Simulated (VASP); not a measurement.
The system is Zn.

```
CELL_PARAMETERS angstrom
2.67000 0.00000 0.00000
-1.33500 2.31229 0.00000
0.00000 0.00000 4.96600
ATOMIC_POSITIONS crystal
Zn 0.33333 0.66667 0.25000
Zn 0.66667 0.33333 0.75000
```

- Program: VASP 6.6.1
- Task: relaxation of volume and atoms at fixed shape
- Functional: PBEsol
- Potentials or basis: VASP PAW PBE potentials, release 64 (Zn)
- Cutoff: 500 eV
- k mesh: 10 × 10 × 5
- Occupations: gaussian, width 0.1 eV
- Spin: no spin polarisation

At the start: pressure -5.5 GPa; volume 15.33 Å³/atom.

**Question.** How do energy, volume and symmetry change on relaxing?

**Answer.** Over 3 steps the energy falls by 19.4 meV/atom and the volume is 14.27 Å³/atom (-6.9 %); space group P6_3/mmc (No. 194, to 0.1 Å) before and after.

The path:
| step | energy change (eV) | largest force (eV/Å) | pressure (GPa) | volume (Å³) |
| --- | --- | --- | --- | --- |
| 1 | 0.0000 | 0.0000 | -5.48 | 30.66 |
| 2 | -0.0385 | 0.0000 | 0.53 | 28.39 |
| 3 | -0.0388 | 0.0000 | 0.02 | 28.55 |

Final structure:
```
Zn
1.0
     2.60730    0.00000    0.00000
    -1.30365    2.25799    0.00000
     0.00000    0.00000    4.84939
Zn
2
Direct
  0.33333 0.66667 0.25000
  0.66667 0.33333 0.75000
```

Caveat: the PAW data sets were made with another functional, which shifts forces and pressure a little.

The PBEsol cell relaxation behind this (2 atoms in its input) took 18 s of wall time on one MPI rank of Intel Xeon 8481C. Command: `mpirun -np 1 vasp_std > vasp.out`. The host was shared, so the time is rough.
